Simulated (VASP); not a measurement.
# Co (Fd-3m) in VASP: notebook

Runs on Co. Level: r2SCAN. Tasks: single point.

Everything below comes from runs of VASP 6.6.1. Logs are shortened: lines on timing, memory, paths and dates and some standing lists are left out, and cuts for length are marked.

### Step 1. The cell of the first run

Symmetry: Fd-3m, No. 227, cubic system. Conventional cell: a = 4.853 Å, b = 4.853 Å, c = 4.853 Å, α = 90.00°, β = 90.00°, γ = 90.00°. Within 2.8 Å of Co (site symmetry -43m) lie 4 Co at 2.10 Å.

This isn't the form of Co at room conditions, which is hcp.

### Step 2. Single point, r2SCAN

File POSCAR:

```
Co
1.0
    0.0000000000      2.4267328772      2.4267328772
    2.4267328772      0.0000000000      2.4267328772
    2.4267328772      2.4267328772      0.0000000000
Co
2
Direct
    0.1250000000      0.1250000000      0.1250000000
    0.8750000000      0.8750000000      0.8750000000
```

File INCAR.step1:

```
SYSTEM = Co
PREC     = Accurate       ! precision mode
ENCUT    = 520            ! plane-wave cutoff, eV
ISMEAR   = -1             ! smearing method
SIGMA    = 0.1            ! smearing width, eV
LREAL    = .False.        ! projectors in reciprocal space
LASPH    = .True.         ! aspherical terms in the spheres
NELM     = 100            ! most SCF steps
NBANDS   = 16             ! bands
GGA      = PE             ! functional
ALGO     = Normal         ! electronic algorithm
EDIFF    = 1E-4           ! SCF threshold, eV
LWAVE    = .True.         ! write WAVECAR
LCHARG   = .False.        ! write CHGCAR
```

File INCAR.step2:

```
SYSTEM = Co
PREC     = Accurate       ! precision mode
ENCUT    = 520            ! plane-wave cutoff, eV
EDIFF    = 1E-7           ! SCF threshold, eV
ISMEAR   = -1             ! smearing method
SIGMA    = 0.1            ! smearing width, eV
LREAL    = .False.        ! projectors in reciprocal space
LASPH    = .True.         ! aspherical terms in the spheres
NELM     = 100            ! most SCF steps
ALGO     = Normal         ! electronic algorithm
ISIF     = 2              ! what is computed and relaxed
LWAVE    = .False.        ! write WAVECAR
LCHARG   = .False.        ! write CHGCAR
METAGGA  = R2SCAN         ! meta-GGA
LMIXTAU  = .True.       
NBANDS   = 16             ! bands
ISTART   = 1
```

File KPOINTS:

```
regular mesh
0
Gamma
  11 11 11
  0 0 0
```

Potentials or basis: VASP PAW PBE potentials, release 64 (Co).

The run is started by

```sh
$ cat potpaw_PBE.64/Co/POTCAR > POTCAR
$ cp INCAR.step1 INCAR
$ mpirun -np 1 vasp_std > vasp.out
$ cp INCAR.step2 INCAR
$ mpirun -np 1 vasp_std > vasp.out
```

OUTCAR:

```text
SYSTEM = Co
   PREC = Accurate
   ENCUT = 520
   EDIFF = 1E-7
   ISMEAR = -1
   LREAL = .False.
   LASPH = .True.
   NELM = 100
   ISIF = 2
   METAGGA = R2SCAN
   ISTART = 1

 ion  position               nearest neighbor table
   1  0.125  0.125  0.125-   2 2.10   2 2.10   2 2.10   2 2.10
   2  0.875  0.875  0.875-   1 2.10   1 2.10   1 2.10   1 2.10

  LATTYP: Found a face centered cubic cell.
 ALAT       =     4.8534657544

  Lattice vectors:

 A1 = (   0.0000000000,   2.4267328772,   2.4267328772)
 A2 = (   2.4267328772,   0.0000000000,   2.4267328772)
 A3 = (   2.4267328772,   2.4267328772,   0.0000000000)

Analysis of symmetry for initial positions (statically):
=====================================================================
 Subroutine PRICEL returns:
 Original cell was already a primitive cell.

 Routine SETGRP: Setting up the symmetry group for a
 face centered cubic supercell.

 Subroutine GETGRP returns: Found 48 space group operations
 (whereof 12 operations were pure point group operations)
 out of a pool of 48 trial point group operations.

The static configuration has the point symmetry D_3d.
 The point group associated with its full space group is O_h .

Analysis of symmetry for dynamics (positions and initial velocities):
=====================================================================
 Subroutine PRICEL returns:
 Original cell was already a primitive cell.

 Routine SETGRP: Setting up the symmetry group for a
 face centered cubic supercell.

 Subroutine GETGRP returns: Found 48 space group operations
 (whereof 12 operations were pure point group operations)
 out of a pool of 48 trial point group operations.

The dynamic configuration has the point symmetry D_3d.
 The point group associated with its full space group is O_h .

 Subroutine INISYM returns: Found 48 space group operations
 (whereof 12 operations are pure point group operations),
 and found     1 'primitive' translations

----------------------------------------------------------------------------------------

                                     Primitive cell

  volume of cell :      28.5822

  direct lattice vectors                    reciprocal lattice vectors
     0.000000000  2.426732877  2.426732877    -0.206038334  0.206038334  0.206038334
     2.426732877  0.000000000  2.426732877     0.206038334 -0.206038334  0.206038334
     2.426732877  2.426732877  0.000000000     0.206038334  0.206038334 -0.206038334

[... 82 lines left out ...]
   NELM   =    100;   NELMIN=  2; NELMDL=  0     # of ELM steps
   EDIFF  = 0.1E-06   stopping-criterion for ELM
   LREAL  =      F    real-space projection
   EDIFFG = 0.1E-05   stopping-criterion for IOM
   NSW    =      0    number of steps for IOM
   IBRION =     -1    ionic relax: 0-MD 1-quasi-New 2-CG
   NFREE  =      0    steps in history (QN), initial steepest desc. (CG)
   ISIF   =      2    stress and relaxation
   ISYM   =      2    0-nonsym 1-usesym 2-fastsym
   POTIM  = 0.5000    time-step for ionic-motion
   TEBEG  =    0.0;   TEEND  =   0.0 temperature during run
   PSTRESS=    0.0 pullay stress
   NELECT =      18.0000    total number of electrons
   NUPDOWN=      -1.0000    fix difference up-down
   EMIN   =  10.00;   EMAX   =-10.00  energy-range for DOS
   EFERMI =   0.00;   METHOD = LEGACY
   ISMEAR =    -1;   SIGMA  =   0.10  broadening in eV -4-tet -1-fermi 0-gaus
   EFERMI_NEDOS =   21; number of points for ismear=-14 and -15
   IALGO  =     38    algorithm
   IMIX   =      4    mixing-type and parameters
     AMIX     =   0.40;   BMIX     =  1.00
     AMIX_MAG =   1.60;   BMIX_MAG =  1.00
  volume/ion in A,a.u.               =      14.29        96.44
  Fermi-wavevector in a.u.,A,eV,Ry     =   1.403246  2.651750 26.791208  1.969098
  Thomas-Fermi vector in A             =   2.525927
   LORBIT       =      0    0 simple, 1 ext, 2 COOP (PROOUT), +10 PAW based schemes
   METAGGA = R2SCAN    functional components
   LHFCALC =     F    Hartree Fock is set to
   AEXX    =    0.0000 exact exchange contribution
   IVDW    =     0    specifies the selected vdW correction
   LEPSILON=     F    determine dielectric tensor
   LRPA    =     F    only Hartree local field effects (RPA)
 non-spin polarized calculation
  energy-cutoff  :      520.00
  volume of cell :       28.58
 maximum number of plane-waves:       785
 NGX is ok and might be reduce to    28
   NGX = 13   NGY = 13   NGZ = 13

 number of electron      17.9999998 magnetization

 Free energy of the ion-electron system (eV)
  ---------------------------------------------------
  ext. energy  EPLUGINS =         0.00000000
  ---------------------------------------------------
  free energy    TOTEN  =       -23.17296638 eV

  energy without entropy =      -23.04176899  energy(sigma->0) =      -23.10736768

 E-fermi :   6.6920     XC(G=0): -12.3531

 val. band max:        6.6494279004   @ k =  -0.4545   0.2727   0.0909
 cond. band min:       6.6937339648   @ k =   0.1818   0.1818   0.0000
 fundamental gap:      0.0443060644
 Fermi energy:         6.6919544463

 k-point     1 :       0.0000    0.0000    0.0000
  band No.  band energies     occupation
      1      -0.6633      2.00000
      2       3.3496      2.00000
      3       3.3496      2.00000
      4       3.5421      2.00000
      5       3.5421      2.00000
      6       3.5421      2.00000
[... 433 lines left out ...]
      3       3.3842      2.00000
      4       3.5465      2.00000
      5       3.8350      2.00000
      6       4.2449      2.00000
[... 8 lines left out ...]
     15      20.5169      0.00000
     16      22.8944      0.00000

 [... further k-points ...]

------------------------ aborting loop because EDIFF is reached ----------------------------------------

  FORCE on cell =-STRESS in cart. coord.  units (eV):
  Direction    XX          YY          ZZ          XY          YZ          ZX
  --------------------------------------------------------------------------------------
  -------------------------------------------------------------------------------------
  Total       -0.0854036     -0.0854036     -0.0854036      0.0000000      0.0000000      0.0000000
  in kB       -4.7872995     -4.7872995     -4.7872995      0.0000000      0.0000000      0.0000000
  external PRESSURE =      -4.7872995 kB  Pullay stress =       0.0000000 kB

 VOLUME and BASIS-vectors are now :
 -----------------------------------------------------------------------------
  energy-cutoff  :      520.00
  volume of cell :       28.58
      direct lattice vectors                 reciprocal lattice vectors
     0.000000000  2.426732877  2.426732877    -0.206038334  0.206038334  0.206038334
     2.426732877  0.000000000  2.426732877     0.206038334 -0.206038334  0.206038334
     2.426732877  2.426732877  0.000000000     0.206038334  0.206038334 -0.206038334

 POSITION                                       TOTAL-FORCE (eV/Angst)
 -----------------------------------------------------------------------------------
      0.60668      0.60668      0.60668         0.000000      0.000000      0.000000
      4.24678      4.24678      4.24678        -0.000000     -0.000000     -0.000000
 -----------------------------------------------------------------------------------
    total drift:                                0.000000      0.000000     -0.000000

  FREE ENERGIE OF THE ION-ELECTRON SYSTEM (eV)
  ---------------------------------------------------
  free  energy   TOTEN  =       -23.1729663767 eV

  energy  without entropy=      -23.0417689886  energy(sigma->0) =      -23.10736768
```

It took 75 s on 1 thread of AMD EPYC 9R45 (Zen 5), shared host; peak memory 0.14 GiB.

Results:

```yaml
Free_energy: -23.1730 eV
Pressure: -0.5 GPa
Band_gap_on_the_k_mesh: zero (bands 9 and 10 overlap by 0.80 eV)
```

Levels at points of the mesh, in eV from the Fermi level:
| k point | band 7 | band 8 | band 9 | band 10 | band 11 | band 12 |
| --- | --- | --- | --- | --- | --- | --- |
| (0.00, 0.00, 0.00) | -1.11 | -1.11 | -1.11 | 0.27 | 0.27 | 14.18 |

Caveat: the PAW data sets were made with another functional, which shifts forces and pressure a little; the run has no spin polarisation.

### Step 3. Single point, r2SCAN (12.58 Å³/atom)

This run uses another cell than the first one, of 12.58 Å³/atom.

File POSCAR:

```
Co
1.0
    0.0000000000      2.3254992191      2.3254992191
    2.3254992191      0.0000000000      2.3254992191
    2.3254992191      2.3254992191      0.0000000000
Co
2
Direct
    0.1250000000      0.1250000000      0.1250000000
    0.8750000000      0.8750000000      0.8750000000
```

File INCAR.step1:

```
SYSTEM = Co
  PREC = Accurate
  ENCUT = 520
  ISMEAR = -1
  SIGMA = 0.1
  LREAL = .False.
  LASPH = .True.
  NELM = 100
  NBANDS = 16
  GGA = PE
  ALGO = Normal
  EDIFF = 1E-4
  LWAVE = .True.
  LCHARG = .False.
```

File INCAR.step2:

```
SYSTEM = Co
  PREC = Accurate
  ENCUT = 520
  EDIFF = 1E-6
  ISMEAR = -1
  SIGMA = 0.1
  LREAL = .False.
  LASPH = .True.
  NELM = 100
  ALGO = Normal
  ISIF = 2
  LWAVE = .False.
  LCHARG = .False.
  METAGGA = R2SCAN
  LMIXTAU = .True.
  NBANDS = 16
  ISTART = 1
```

File KPOINTS:

```
regular mesh
0
Gamma
  13 13 13
  0 0 0
```

Potentials or basis: VASP PAW PBE potentials, release 64 (Co).

The run is started by

```sh
$ cat potpaw_PBE.64/Co/POTCAR > POTCAR
$ cp INCAR.step1 INCAR
$ mpirun -np 1 vasp_std > vasp.out
$ cp INCAR.step2 INCAR
$ mpirun -np 1 vasp_std > vasp.out
```

Run time: 54 s. Hardware: 1 thread of AMD EPYC 9R45 (Zen 5), shared host; peak memory 0.13 GiB.

The run converged. Its results:

| Item | Value |
| --- | --- |
| Free energy | -22.9506 eV |
| Pressure | 24.0 GPa |
| Band gap on the k mesh | zero (bands 9 and 10 overlap by 1.08 eV) |

Levels at points of the mesh, in eV from the Fermi level:
```csv
k point,band 5,band 6,band 7,band 8,band 9,band 10,band 11,band 12,band 13,band 14
"(0.00, 0.00, 0.00)",-3.67,-3.67,-1.32,-1.32,-1.32,0.36,0.36,15.54,15.54,15.54
```

Caveat: the cell stands under pressure; the PAW data sets were made with another functional, which shifts forces and pressure a little; the run has no spin polarisation.

### Step 4. Single point, r2SCAN (13.15 Å³/atom)

This run uses another cell than the first one, of 13.15 Å³/atom.

File POSCAR:

```
Co
1.0
    0.0000000000      2.3602132806      2.3602132806
    2.3602132806      0.0000000000      2.3602132806
    2.3602132806      2.3602132806      0.0000000000
Co
2
Direct
    0.1250000000      0.1250000000      0.1250000000
    0.8750000000      0.8750000000      0.8750000000
```

File INCAR.step1:

```
PREC = Accurate
ENCUT = 520
ISMEAR = -1
SIGMA = 0.1
LREAL = False
LASPH = True
NELM = 80
NBANDS = 16
GGA = PE
ALGO = Normal
EDIFF = 1E-4
LWAVE = True
LCHARG = False
```

File INCAR.step2:

```
PREC = Accurate
ENCUT = 520
EDIFF = 1E-6
ISMEAR = -1
SIGMA = 0.1
LREAL = False
LASPH = True
NELM = 80
ALGO = Normal
ISIF = 2
LWAVE = False
LCHARG = False
METAGGA = R2SCAN
LMIXTAU = True
NBANDS = 16
ISTART = 1
```

File KPOINTS:

```
Automatic mesh
0
Gamma
  13 13 13
```

The run is started by

```sh
$ cat potpaw_PBE.64/Co/POTCAR > POTCAR
$ cp INCAR.step1 INCAR
$ mpirun -np 1 vasp_std > vasp.out
$ cp INCAR.step2 INCAR
$ mpirun -np 1 vasp_std > vasp.out
```

Wall time 83 s (1 thread of AMD EPYC 9R45 (Zen 5), shared host); peak memory 0.15 GiB.

Results (log left out):

```yaml
Free_energy: -23.0841 eV
Pressure: 14.0 GPa
Band_gap_on_the_k_mesh: zero (bands 9 and 10 overlap by 1.01 eV)
```

Levels at points of the mesh, in eV from the Fermi level:
```tsv
k point	band 7	band 8	band 9	band 10	band 11	band 12
(0.00, 0.00, 0.00)	-1.24	-1.24	-1.24	0.33	0.33	15.06
```

Caveat: the cell stands under pressure; the PAW data sets were made with another functional, which shifts forces and pressure a little; the run has no spin polarisation. Spin polarisation is off, so any magnetic state and its effect on volume and gap are missing.

### Step 5. The runs side by side

```csv
cell,k mesh,gap on the mesh (eV),pressure (GPa)
"a = 3.432 Å, angles 60.0°, 2 atoms",11 × 11 × 11,none,-0.5
"a = 3.289 Å, angles 60.0°, 2 atoms",13 × 13 × 13,none,24.0
"a = 3.338 Å, angles 60.0°, 2 atoms",13 × 13 × 13,none,14.0
```

Alike in all rows: task single point; level r2SCAN; potentials or basis VASP PAW PBE potentials, release 64 (Co); no spin polarisation; cutoff (eV) 520; smearing fermi-dirac 0.1 eV.

Caveats: the PAW data sets were made with another functional, which shifts forces and pressure a little; the run has no spin polarisation; the cell stands under pressure (at least some runs).

Total energies depend on the potentials used, so only differences within one code and one set of settings carry meaning.

The gap in the log of VASP goes by the Fermi energy; the results here count the filled bands.